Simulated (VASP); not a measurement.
Set up this calculation in VASP 6.6.1, as the native input.

```yaml
Task: single point
Functional: PBE
Dispersion: D3(BJ)
Potentials_or_basis: VASP PAW PBE potentials, release 64 (B, As, H)
Cutoff: 420 eV
k_mesh: 9 × 9 × 1
Occupations: gaussian, width 0.02 eV
Spin: no spin polarisation
Dipole_correction: yes
Further_INCAR_settings: ALGO = Normal; EDIFF = 1e-06; NBANDS = 13; NELMDL = -8
```

The structure of BAsH2 lies in POSCAR:

```
BAsH2
1.0
    3.3990000000      0.0000000000      0.0000000000
   -1.6995000000      2.9436203475      0.0000000000
    0.0000000000      0.0000000000     32.0000000000
B As H
1 1 2
Direct
    0.3333333333      0.6666666667      0.5095763007
    0.6666666667      0.3333333333      0.4902871469
    0.3333333333      0.6666666667      0.5485688441
    0.6666666667      0.3333333333      0.4409750941
```

These files were run (other wordings do the same):

INCAR

```
PREC = Accurate
ENCUT = 420
EDIFF = 1E-6
ISMEAR = 0
SIGMA = 0.02
LREAL = F
LASPH = T
NELM = 120
ALGO = Normal
ISIF = 2
LWAVE = F
LCHARG = T
LDIPOL = T
IDIPOL = 3
DIPOL = 0.5 0.5 0.497
GGA = PE
IVDW = 12
LELF = T
LVHAR = T
LVACPOTAV = T
NBANDS = 13
GGA_COMPAT = F
NELMDL = -8
```

KPOINTS

```
regular mesh
0
Gamma
  9 9 1
```

Potentials or basis: VASP PAW PBE potentials, release 64 (B, As, H).

Run with:

```console
$ cat potpaw_PBE.64/B/POTCAR potpaw_PBE.64/As/POTCAR potpaw_PBE.64/H/POTCAR > POTCAR
$ mpirun -np 1 vasp_std > vasp.out
```

Results of the run:

* Largest force: 0.806 eV/Å
* Band gap on the k mesh: 3.33 eV (least direct gap 3.47 eV)
* Dispersion energy per atom: -0.093 eV

It took 67 s on 1 thread of Intel(R) Xeon(R) Processor (Emerald Rapids) (shared host), peak memory 0.36 GiB.
